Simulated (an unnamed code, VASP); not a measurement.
**One calculation of PtSe2, two programs**

Contents of POSCAR:

```
PtSe2
1.0
    3.7286503610     -0.0186432518      0.0000000000
   -1.8804707102      3.2384275604      0.0000000000
    0.0000000000      0.0000000000      5.2771566319
Pt Se
1 2
Direct
    0.0000000000      0.0000000000      0.0000000000
    0.3318693601      0.6666466182      0.2462227243
    0.6681306399      0.3333533818      0.7537772757
```

Contents of INCAR.step1:

```
ALGO     = Normal         # electronic algorithm
EDIFF    = 1E-5           # SCF threshold, eV
ENCUT    = 520            # plane-wave cutoff, eV
GGA      = PE             # functional
ISIF     = 2              # what is computed and relaxed
ISMEAR   = -1             # smearing method
KPAR     = 4            
LASPH    = True           # aspherical terms in the spheres
LCHARG   = False          # write CHGCAR
LREAL    = False          # projectors in reciprocal space
LWAVE    = True           # write WAVECAR
NBANDS   = 18             # bands
NELM     = 80             # most SCF steps
PREC     = Accurate       # precision mode
SIGMA    = 0.02           # smearing width, eV
```

Contents of INCAR.step2:

```
ALGO     = Normal         # electronic algorithm
EDIFF    = 1E-7           # SCF threshold, eV
ENCUT    = 520            # plane-wave cutoff, eV
GGA      = PE             # functional
HFSCREEN = 0.2079         # screening, 1/A
ISIF     = 2              # what is computed and relaxed
ISMEAR   = -1             # smearing method
ISTART   = 1            
KPAR     = 4            
LASPH    = True           # aspherical terms in the spheres
LCHARG   = False          # write CHGCAR
LHFCALC  = True           # exact exchange
LREAL    = False          # projectors in reciprocal space
LWAVE    = False          # write WAVECAR
NBANDS   = 18             # bands
NELM     = 80             # most SCF steps
PREC     = Accurate       # precision mode
PRECFOCK = Normal       
SIGMA    = 0.02           # smearing width, eV
```

The input KPOINTS:

```
k-points
0
Gamma
  6 6 4
```

Input for the unnamed code:

```yaml
crystal:
  lattice:
    - [3.728650361, -0.0186432518, 0.0]
    - [-1.8804707102, 3.2384275604, 0.0]
    - [0.0, 0.0, 5.2771566319]
  atoms:
    - { symbol: Pt, position: [0.0, 0.0, 0.0] }
    - { symbol: Se, position: [0.3318693601, 0.6666466182, 0.2462227243] }
    - { symbol: Se, position: [0.6681306399, 0.3333533818, 0.7537772757] }
kpoints:
  mp_grid: { grid: [6, 6, 4] }
  band_path:
    path:
      - [0.0, 0.0, 0.0]
      - [0.5, 0.0, 0.0]
      - [0.3333333333, 0.3333333333, 0.0]
      - [0.0, 0.0, 0.5]
      - [0.5, 0.0, 0.5]
      - [0.3333333333, 0.3333333333, 0.5]
      - [0.0, 0.25, 0.3333333333]
      - [0.282552, -0.283854, 0.294271]
    npoints: 1
hamiltonian:
  xc: hse06
scf:
  occupations: { method: fermi_dirac, width: 0.02 }
  n_extra_bands: 4
output:
  forces: true
  stress: true
  eigenvalues: true
  write_density: true
  write_potential: true
  elf: true
  volumetric_format: npy
```

Change from the starting cell: shear_xy strain -1.0%.

Alike in both runs: task single point; functional HSE06; k mesh 6 × 6 × 4; occupations fermi-dirac, width 0.02 eV; no spin polarisation.

|  | VASP | unnamed code |
| --- | --- | --- |
| version | VASP 6.6.1 | unnamed code |
| potentials or method | VASP PAW PBE potentials, release 64 (Pt, Se) | plane waves, PAW |
| plane-wave cutoff (eV) | 520 | 420 |
| valence electrons in the cell | 22 | 50 |

|  | VASP | unnamed code | unnamed code less VASP |
| --- | --- | --- | --- |
| pressure (GPa) | -0.8 | -0.5 | +0.20 |
| traceless stress, the component that is largest in VASP (GPa) | 0.65 | 0.66 | +0.003 |
| rms of the force components (eV/Å) | 0.154 | 0.149 | -0.0047 |

Atom by atom the forces differ by 0.005 eV/Å (rms over components). VASP's potentials hold 22 valence electrons a cell and the unnamed code's 50, so a difference there can come from the potentials and not from the codes. The unnamed code's warnings: stress exchange threshold loose, stress scf threshold loose.

Spin-orbit coupling is off throughout.

Run times:

- unnamed code: 174 s of wall time on 4 threads of an Intel Xeon at 2.7 GHz, started by `dft run input.yaml --threads 4 --pin off --max-ram 4608MiB --backend cpu --events-out ev --progress --plain --runs-dir out`.

Each time is that of a single run on a shared host, so it is rough. A time includes anything else that the run computed. The unnamed code was a development build.
